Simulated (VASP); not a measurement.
Set up this calculation in VASP 6.6.1, as the native input.

- Task: electric field gradients
- Functional: PBE
- Potentials or basis: VASP PAW PBE potentials, release 64 (Pd)
- Cutoff: 400 eV
- k mesh: 13 × 13 × 13
- Occupations: fermi-dirac, width 0.03 eV
- Spin: no spin polarisation
- Dipole correction: no
- Further INCAR settings: ALGO = Normal; EDIFF = 1e-08; NBANDS = 11

The structure of Pd lies in POSCAR:

```
Pd
1.0
    2.6473055650      0.0000000000      0.0000000000
    0.0000000000      2.6473055650      0.0000000000
    0.0000000000      0.0000000000      2.6473055650
Pd
1
Direct
    0.0000000000      0.0000000000      0.0000000000
```

This isn't the form of Pd at room conditions, which is fcc.

The input as run:

INCAR

```
SYSTEM = Pd
PREC = Accurate
ENCUT = 400
EDIFF = 1E-8
ISMEAR = -1
SIGMA = 0.03
LREAL = .False.
LASPH = .True.
NELM = 120
ALGO = Normal
ISIF = 2
LWAVE = .False.
LCHARG = .False.
GGA = PE
LEFG = .True.
NBANDS = 11
GGA_COMPAT = .False.
```

KPOINTS

```
regular mesh
0
Gamma
  13 13 13
  0 0 0
```

Potentials or basis: VASP PAW PBE potentials, release 64 (Pd).

Command:

```sh
$ cat potpaw_PBE.64/Pd/POTCAR > POTCAR
$ mpirun -np 1 vasp_std > vasp.out
```

Results of the run:

- Pressure: -4.9 GPa
- Band gap on the k mesh: zero (bands 5 and 6 overlap by 1.55 eV)
- Largest electric field gradient by atom: zero within the noise of the run

Caveat: the cell stands under tension.

Run time: 10 s on 1 thread of Intel(R) Xeon(R) Platinum 8259CL CPU @ 2.50GHz (Skylake/Cascade Lake), with other jobs on the host, peak memory 0.12 GiB.
